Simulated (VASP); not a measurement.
# ZnO (P6_3mc) in VASP: further runs, part 2 of 2

VASP 6.6.1. Earlier steps stand in the parts before.

**3. Single point, PBE**

The input, INCAR:

```
SYSTEM = ZnO
PREC     = Accurate       ! precision mode
ENCUT    = 520            ! plane-wave cutoff, eV
EDIFF    = 1E-6           ! SCF threshold, eV
ISMEAR   = 0              ! smearing method
SIGMA    = 0.01           ! smearing width, eV
LREAL    = Auto         
LASPH    = .True.         ! aspherical terms in the spheres
NELM     = 60             ! most SCF steps
ALGO     = Normal         ! electronic algorithm
ISIF     = 2              ! what is computed and relaxed
LWAVE    = .False.        ! write WAVECAR
LCHARG   = .False.        ! write CHGCAR
GGA      = PE             ! functional
NBANDS   = 366            ! bands
```

The input, KPOINTS:

```
regular mesh
0
Gamma
  1 1 1
  0 0 0
```

The input, POSCAR:

```
ZnO
1.0
    4.9190861937     -8.5201072146      0.0000000000
   -9.8381723876      0.0000000001      0.0000000000
    0.0000000000      0.0000000000    -10.5864664350
Zn O
36 36
Direct
    0.5555555556      0.4444444444      0.2496977949
    0.5555555556      0.4444444444      0.7496977949
    0.2222222222      0.4444444444      0.2496977949
    0.2222222222      0.4444444444      0.7496977949
    0.8888888889      0.4444444444      0.2496977949
    0.8888888889      0.4444444444      0.7496977949
    0.5555555556      0.1111111111      0.2496977949
    0.5555555556      0.1111111111      0.7496977949
    0.2222222222      0.1111111111      0.2496977949
    0.2222222222      0.1111111111      0.7496977949
    0.8888888889      0.1111111111      0.2496977949
    0.8888888889      0.1111111111      0.7496977949
    0.5555555556      0.7777777778      0.2496977949
    0.5555555556      0.7777777778      0.7496977949
    0.2222222222      0.7777777778      0.2496977949
    0.2222222222      0.7777777778      0.7496977949
    0.8888888889      0.7777777778      0.2496977949
    0.8888888889      0.7777777778      0.7496977949
    0.4444444444      0.5555555556      0.4996977949
    0.4444444444      0.5555555556      0.9996977949
    0.1111111111      0.5555555556      0.4996977949
    0.1111111111      0.5555555556      0.9996977949
    0.7777777778      0.5555555556      0.4996977949
    0.7777777778      0.5555555556      0.9996977949
    0.4444444444      0.2222222222      0.4996977949
    0.4444444444      0.2222222222      0.9996977949
    0.1111111111      0.2222222222      0.4996977949
    0.1111111111      0.2222222222      0.9996977949
    0.7777777778      0.2222222222      0.4996977949
    0.7777777778      0.2222222222      0.9996977949
    0.4444444444      0.8888888889      0.4996977949
    0.4444444444      0.8888888889      0.9996977949
    0.1111111111      0.8888888889      0.4996977949
    0.1111111111      0.8888888889      0.9996977949
    0.7777777778      0.8888888889      0.4996977949
    0.7777777778      0.8888888889      0.9996977949
    0.5555555556      0.4444444444      0.0601472051
    0.5555555556      0.4444444444      0.5601472051
    0.2222222222      0.4444444444      0.0601472051
    0.2222222222      0.4444444444      0.5601472051
    0.8888888889      0.4444444444      0.0601472051
    0.8888888889      0.4444444444      0.5601472051
    0.5555555556      0.1111111111      0.0601472051
    0.5555555556      0.1111111111      0.5601472051
    0.2222222222      0.1111111111      0.0601472051
    0.2222222222      0.1111111111      0.5601472051
    0.8888888889      0.1111111111      0.0601472051
    0.8888888889      0.1111111111      0.5601472051
    0.5555555556      0.7777777778      0.0601472051
    0.5555555556      0.7777777778      0.5601472051
    0.2222222222      0.7777777778      0.0601472051
    0.2222222222      0.7777777778      0.5601472051
    0.8888888889      0.7777777778      0.0601472051
    0.8888888889      0.7777777778      0.5601472051
    0.4444444444      0.5555555556      0.3101472051
    0.4444444444      0.5555555556      0.8101472051
    0.1111111111      0.5555555556      0.3101472051
    0.1111111111      0.5555555556      0.8101472051
    0.7777777778      0.5555555556      0.3101472051
    0.7777777778      0.5555555556      0.8101472051
    0.4444444444      0.2222222222      0.3101472051
    0.4444444444      0.2222222222      0.8101472051
    0.1111111111      0.2222222222      0.3101472051
    0.1111111111      0.2222222222      0.8101472051
    0.7777777778      0.2222222222      0.3101472051
    0.7777777778      0.2222222222      0.8101472051
    0.4444444444      0.8888888889      0.3101472051
    0.4444444444      0.8888888889      0.8101472051
    0.1111111111      0.8888888889      0.3101472051
    0.1111111111      0.8888888889      0.8101472051
    0.7777777778      0.8888888889      0.3101472051
    0.7777777778      0.8888888889      0.8101472051
```

Potentials or basis: VASP PAW PBE potentials, release 64 (Zn, O).

Started as:

```sh
cat potpaw_PBE.64/Zn/POTCAR potpaw_PBE.64/O/POTCAR > POTCAR
mpirun -np 1 vasp_gam > vasp.out
```

OUTCAR:

```text
SYSTEM = ZnO
   PREC = Accurate
   ENCUT = 520
   EDIFF = 1E-6
   ISMEAR = 0
   LREAL = Auto
   LASPH = .True.
   NELM = 60
   ISIF = 2
   GGA = PE

 ion  position               nearest neighbor table
   1  0.556  0.444  0.250-  61 2.00  59 2.00  55 2.00  37 2.01
   2  0.556  0.444  0.750-  62 2.00  60 2.00  56 2.00  38 2.01
   3  0.222  0.444  0.250-  63 2.00  55 2.00  57 2.00  39 2.01
   4  0.222  0.444  0.750-  64 2.00  56 2.00  58 2.00  40 2.01
   5  0.889  0.444  0.250-  65 2.00  57 2.00  59 2.00  41 2.01
   6  0.889  0.444  0.750-  66 2.00  58 2.00  60 2.00  42 2.01
[... 64 lines left out ...]
  71  0.778  0.889  0.310-  17 2.00  11 2.00  13 2.00  35 2.01
  72  0.778  0.889  0.810-  18 2.00  12 2.00  14 2.00  36 2.01

  LATTYP: Found a hexagonal cell.
 ALAT       =     9.8381723877
 C/A-ratio  =     1.0760602699

  Lattice vectors:

 A1 = (   4.9190861937,  -8.5201072146,   0.0000000000)
 A2 = (  -9.8381723876,   0.0000000001,   0.0000000000)
 A3 = (   0.0000000000,   0.0000000000, -10.5864664350)

Analysis of symmetry for initial positions (statically):
=====================================================================
 Subroutine PRICEL returns following result:

  LATTYP: Found a hexagonal cell.
 ALAT       =     3.2793907956
 C/A-ratio  =     1.6140904050

  Lattice vectors:

 A1 = (   1.6396953977,  -2.8400357379,   0.0000000000)
 A2 = (  -3.2793907955,   0.0000000000,   0.0000000000)
 A3 = (   0.0000000000,   0.0000000000,  -5.2932332175)

  18 primitive cells build up your supercell.

 Routine SETGRP: Setting up the symmetry group for a
 hexagonal supercell.

 Subroutine GETGRP returns: Found 12 space group operations
 (whereof  6 operations were pure point group operations)
 out of a pool of 24 trial point group operations.

The static configuration has the point symmetry C_3v.
 The point group associated with its full space group is C_6v.

Analysis of symmetry for dynamics (positions and initial velocities):
=====================================================================
 Subroutine PRICEL returns following result:

  LATTYP: Found a hexagonal cell.
 ALAT       =     3.2793907956
 C/A-ratio  =     1.6140904050

  Lattice vectors:

 A1 = (   1.6396953977,  -2.8400357379,   0.0000000000)
 A2 = (  -3.2793907955,   0.0000000000,   0.0000000000)
 A3 = (   0.0000000000,   0.0000000000,  -5.2932332175)

  18 primitive cells build up your supercell.

 Routine SETGRP: Setting up the symmetry group for a
 hexagonal supercell.

 Subroutine GETGRP returns: Found 12 space group operations
 (whereof  6 operations were pure point group operations)
 out of a pool of 24 trial point group operations.

The dynamic configuration has the point symmetry C_3v.
 The point group associated with its full space group is C_6v.

 Subroutine INISYM returns: Found 12 space group operations
 (whereof  6 operations are pure point group operations),
 and found    18 'primitive' translations

----------------------------------------------------------------------------------------

                                     Primitive cell

  volume of cell :      49.2990

  direct lattice vectors                    reciprocal lattice vectors
     1.639695398 -2.840035738  0.000000000    -0.000000000 -0.352108245  0.000000000
    -3.279390796  0.000000000  0.000000000    -0.304934685 -0.176054123  0.000000000
     0.000000000  0.000000000 -5.293233218     0.000000000  0.000000000 -0.188920450

  length of vectors
     3.279390796  3.279390796  5.293233218     0.352108245  0.352108245  0.188920450

  position of ions in fractional coordinates (direct lattice)
     0.666666667  0.333333333  0.499395590
     0.333333333  0.666666667  0.999395590
     0.666666667  0.333333333  0.120294410
     0.333333333  0.666666667  0.620294410

  ion indices of the primitive-cell ions
   primitive index   ion index
                 1           1
                 2          19
                 3          37
                 4          55

----------------------------------------------------------------------------------------

 KPOINTS: regular mesh

Automatic generation of k-mesh.
 Grid dimensions read from file:
 generate k-points for:    1    1    1

 Generating k-lattice:

  Cartesian coordinates                     Fractional coordinates (reciprocal lattice)
    -0.000000000 -0.117369415  0.000000000     1.000000000  0.000000000  0.000000000
    -0.101644895 -0.058684708  0.000000000     0.000000000  1.000000000  0.000000000
     0.000000000  0.000000000 -0.094460225     0.000000000  0.000000000  1.000000000

  Length of vectors
     0.117369415  0.117369415  0.094460225

  Shift w.r.t. Gamma in fractional coordinates (k-lattice)
     0.000000000  0.000000000  0.000000000

 Subroutine IBZKPT returns following result:
 ===========================================

 Found      1 irreducible k-points:

 Following reciprocal coordinates:
            Coordinates               Weight
  0.000000  0.000000  0.000000      1.000000
   k-points           NKPTS =      1   k-points in BZ     NKDIM =      1   number of bands    NBANDS=    366
   number of dos      NEDOS =    301   number of ions     NIONS =     72
   total plane-waves  NPLWV = 512000
   dimension x,y,z NGX =    80 NGY =   80 NGZ =   80
   dimension x,y,z NGXF=   160 NGYF=  160 NGZF=  160
   ions per type =              36  36
   NGX,Y,Z   is equivalent  to a cutoff of  13.52, 13.52, 12.56 a.u.
   NGXF,Y,Z  is equivalent  to a cutoff of  27.04, 27.04, 25.13 a.u.
 SYSTEM =  ZnO
   PREC   = accura    normal or accurate (medium, high low for compatibility)
   ISTART =      0    job   : 0-new  1-cont  2-samecut
   ICHARG =      2    charge: 1-file 2-atom 10-const
   ISPIN  =      1    spin polarized calculation?
   LNONCOLLINEAR =      F non collinear calculations
   LSORBIT =      F    spin-orbit coupling
   LASPH  =      T    aspherical Exc in radial PAW
   ENCUT  =  520.0 eV  38.22 Ry    6.18 a.u.  18.29 18.29 19.68*2*pi/ulx,y,z
   NELM   =     60;   NELMIN=  2; NELMDL= -5     # of ELM steps
   EDIFF  = 0.1E-05   stopping-criterion for ELM
   LREAL  =      T    real-space projection
   EDIFFG = 0.1E-04   stopping-criterion for IOM
   NSW    =      0    number of steps for IOM
   IBRION =     -1    ionic relax: 0-MD 1-quasi-New 2-CG
   NFREE  =      0    steps in history (QN), initial steepest desc. (CG)
   ISIF   =      2    stress and relaxation
   ISYM   =      2    0-nonsym 1-usesym 2-fastsym
   POTIM  = 0.5000    time-step for ionic-motion
   TEBEG  =    0.0;   TEEND  =   0.0 temperature during run
   PSTRESS=    0.0 pullay stress
   NELECT =     648.0000    total number of electrons
   NUPDOWN=      -1.0000    fix difference up-down
   EMIN   =  10.00;   EMAX   =-10.00  energy-range for DOS
   EFERMI =   0.00;   METHOD = LEGACY
   ISMEAR =     0;   SIGMA  =   0.01  broadening in eV -4-tet -1-fermi 0-gaus
   EFERMI_NEDOS =   21; number of points for ismear=-14 and -15
   IALGO  =     38    algorithm
   IMIX   =      4    mixing-type and parameters
     AMIX     =   0.40;   BMIX     =  1.00
     AMIX_MAG =   1.60;   BMIX_MAG =  1.00
  volume/ion in A,a.u.               =      12.32        83.17
  Fermi-wavevector in a.u.,A,eV,Ry     =   1.474222  2.785876 29.569971  2.173332
  Thomas-Fermi vector in A             =   2.589020
   LORBIT       =      0    0 simple, 1 ext, 2 COOP (PROOUT), +10 PAW based schemes
   GGA     = PE    functional components
   LHFCALC =     F    Hartree Fock is set to
   AEXX    =    0.0000 exact exchange contribution
   IVDW    =     0    specifies the selected vdW correction
   LEPSILON=     F    determine dielectric tensor
   LRPA    =     F    only Hartree local field effects (RPA)
 non-spin polarized calculation
 Gauss-broadening in eV      SIGMA  =   0.01
  energy-cutoff  :      520.00
  volume of cell :      887.38
 maximum number of plane-waves:     11978
 NGX is ok and might be reduce to    80
   NGX = 37   NGY = 37   NGZ = 39

 number of electron     648.0000291 magnetization

 Free energy of the ion-electron system (eV)
  ---------------------------------------------------
  ext. energy  EPLUGINS =         0.00000000
  ---------------------------------------------------
  free energy    TOTEN  =      -319.31614617 eV

  energy without entropy =     -319.31614617  energy(sigma->0) =     -319.31614617

 E-fermi :   1.0157     XC(G=0): -10.7098

 val. band max:        0.9497475112   @ k =   0.0000   0.0000   0.0000
 cond. band min:       1.6483532074   @ k =   0.0000   0.0000   0.0000
 fundamental gap:      0.6986056962
 Fermi energy:         1.0156951011

 k-point     1 :       0.0000    0.0000    0.0000
  band No.  band energies     occupation
      1     -16.8668      2.00000
      2     -16.5396      2.00000
      3     -16.5396      2.00000
      4     -16.4208      2.00000
      5     -16.4208      2.00000
      6     -16.4208      2.00000
[... 328 lines left out ...]
    335       6.1046      0.00000
    336       6.1046      0.00000
 [bands above 336 left out]

------------------------ aborting loop because EDIFF is reached ----------------------------------------

  FORCE on cell =-STRESS in cart. coord.  units (eV):
  Direction    XX          YY          ZZ          XY          YZ          ZX
  --------------------------------------------------------------------------------------
  -------------------------------------------------------------------------------------
  Total        8.3589609      8.3589609      1.8982405      0.0000000      0.0000000      0.0000000
  in kB       15.0921935     15.0921935      3.4272935      0.0000000      0.0000000      0.0000000
  external PRESSURE =      11.2038935 kB  Pullay stress =       0.0000000 kB

 VOLUME and BASIS-vectors are now :
 -----------------------------------------------------------------------------
  energy-cutoff  :      520.00
  volume of cell :      887.38
      direct lattice vectors                 reciprocal lattice vectors
     4.919086194 -8.520107215  0.000000000    -0.000000000 -0.117369415  0.000000000
    -9.838172388  0.000000000  0.000000000    -0.101644895 -0.058684708  0.000000000
     0.000000000  0.000000000-10.586466435     0.000000000  0.000000000 -0.094460225

 POSITION                                       TOTAL-FORCE (eV/Angst)
 -----------------------------------------------------------------------------------
     -1.63970     -4.73339     -2.64342         0.000000     -0.000000      0.018198
     -1.63970     -4.73339     -7.93665         0.000000     -0.000000      0.018198
     -3.27939     -1.89336     -2.64342        -0.000000     -0.000000      0.018198
     -3.27939     -1.89336     -7.93665        -0.000000     -0.000000      0.018198
      0.00000     -7.57343     -2.64342         0.000000     -0.000000      0.018198
      0.00000     -7.57343     -7.93665         0.000000     -0.000000      0.018198
[... 64 lines left out ...]
     -4.91909     -6.62675     -3.28336        -0.000000     -0.000000     -0.018198
     -4.91909     -6.62675     -8.57660         0.000000     -0.000000     -0.018198
 -----------------------------------------------------------------------------------
    total drift:                               -0.000000      0.000000     -0.030654

  FREE ENERGIE OF THE ION-ELECTRON SYSTEM (eV)
  ---------------------------------------------------
  free  energy   TOTEN  =      -319.3161461682 eV

  energy  without entropy=     -319.3161461682  energy(sigma->0) =     -319.31614617
```

Wall time 20 min (1 thread of AMD EPYC 7R13, shared host); peak memory 0.96 GiB.

Results:

| Item | Value |
| --- | --- |
| Free energy | -319.3161 eV |
| Pressure | 1.1 GPa |
| Largest force | 0.018 eV/Å |
| Band gap on the k mesh | 0.70 eV |

Forces on the atoms (eV/Å):
```
Zn   0.000  0.000  0.018
Zn   0.000  0.000  0.018
Zn   0.000  0.000  0.018
Zn   0.000  0.000  0.018
Zn   0.000  0.000  0.018
Zn   0.000  0.000  0.018
Zn   0.000  0.000  0.018
Zn   0.000  0.000  0.018
Zn   0.000  0.000  0.018
Zn   0.000  0.000  0.018
Zn   0.000  0.000  0.018
Zn   0.000  0.000  0.018
Zn   0.000  0.000  0.018
Zn   0.000  0.000  0.018
Zn   0.000  0.000  0.018
Zn   0.000  0.000  0.018
Zn   0.000  0.000  0.018
Zn   0.000  0.000  0.018
Zn   0.000  0.000  0.018
Zn   0.000  0.000  0.018
Zn   0.000  0.000  0.018
Zn   0.000  0.000  0.018
Zn   0.000  0.000  0.018
Zn   0.000  0.000  0.018
Zn   0.000  0.000  0.018
Zn   0.000  0.000  0.018
Zn   0.000  0.000  0.018
Zn   0.000  0.000  0.018
Zn   0.000  0.000  0.018
Zn   0.000  0.000  0.018
Zn   0.000  0.000  0.018
Zn   0.000  0.000  0.018
Zn   0.000  0.000  0.018
Zn   0.000  0.000  0.018
Zn   0.000  0.000  0.018
Zn   0.000  0.000  0.018
O    0.000  0.000 -0.018
O    0.000  0.000 -0.018
O    0.000  0.000 -0.018
O    0.000  0.000 -0.018
O    0.000  0.000 -0.018
O    0.000  0.000 -0.018
O    0.000  0.000 -0.018
O    0.000  0.000 -0.018
O    0.000  0.000 -0.018
O    0.000  0.000 -0.018
O    0.000  0.000 -0.018
O    0.000  0.000 -0.018
O    0.000  0.000 -0.018
O    0.000  0.000 -0.018
O    0.000  0.000 -0.018
O    0.000  0.000 -0.018
O    0.000  0.000 -0.018
O    0.000  0.000 -0.018
O    0.000  0.000 -0.018
O    0.000  0.000 -0.018
O    0.000  0.000 -0.018
O    0.000  0.000 -0.018
O    0.000  0.000 -0.018
O    0.000  0.000 -0.018
O    0.000  0.000 -0.018
O    0.000  0.000 -0.018
O    0.000  0.000 -0.018
O    0.000  0.000 -0.018
O    0.000  0.000 -0.018
O    0.000  0.000 -0.018
O    0.000  0.000 -0.018
O    0.000  0.000 -0.018
O    0.000  0.000 -0.018
O    0.000  0.000 -0.018
O    0.000  0.000 -0.018
O    0.000  0.000 -0.018
```

Levels at points of the mesh, in eV from the valence-band top:
```csv
k point,band 322,band 323,band 324,band 325,band 326,band 327
"(0.00, 0.00, 0.00)",-0.08,0.00,0.00,0.70,3.34,3.34
```

Caveat: the k points lie up to 0.74 Å⁻¹ apart.
